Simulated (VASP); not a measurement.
A run of VASP 6.6.1 is set up as follows.

File INCAR:

```
PREC = Accurate
ENCUT = 600
EDIFF = 1E-6
ISMEAR = 0
SIGMA = 0.02
LREAL = F
LASPH = T
NELM = 120
ALGO = Normal
ISIF = 2
LWAVE = F
LCHARG = F
GGA = PE
IVDW = 13
NBANDS = 16
GGA_COMPAT = F
```

KPOINTS

```
regular mesh
0
Gamma
  12 12 4
```

POSCAR

```
BN
1.0
    2.5114646236      0.0000000000      0.0000000000
   -1.2557323118      2.1749921648      0.0000000000
    0.0000000000      0.0000000000      7.1167269235
B N
2 2
Direct
    0.3333333333      0.6666666667      0.2500000000
    0.6666666667      0.3333333333      0.7500000000
    0.3333333333      0.6666666667      0.7500000000
    0.6666666667      0.3333333333      0.2500000000
```

Potentials or basis: VASP PAW PBE potentials, release 64 (B, N).

Launch:

```console
$ cat potpaw_PBE.64/B/POTCAR potpaw_PBE.64/N/POTCAR > POTCAR
$ mpirun -np 1 vasp_std > vasp.out
```

**Question.** Estimate the band gap on the k mesh.

**Answer.** 4.36 eV (least direct gap 4.64 eV).

**Question.** Predict the pressure.

**Answer.** -1.7 GPa.

**Question.** What does it give for the dispersion energy per atom?

**Answer.** -0.147 eV.

Stress tensor (GPa, compression positive):
```
-1.66  0.00  0.00
 0.00 -1.66  0.00
 0.00  0.00 -1.88
```

A k mesh can miss the band edges.

Run time: the PBE+D4 single point behind this (4 atoms in its input) took 19 s of wall time on one MPI rank of Intel Xeon 8481C. The host was shared with other jobs.
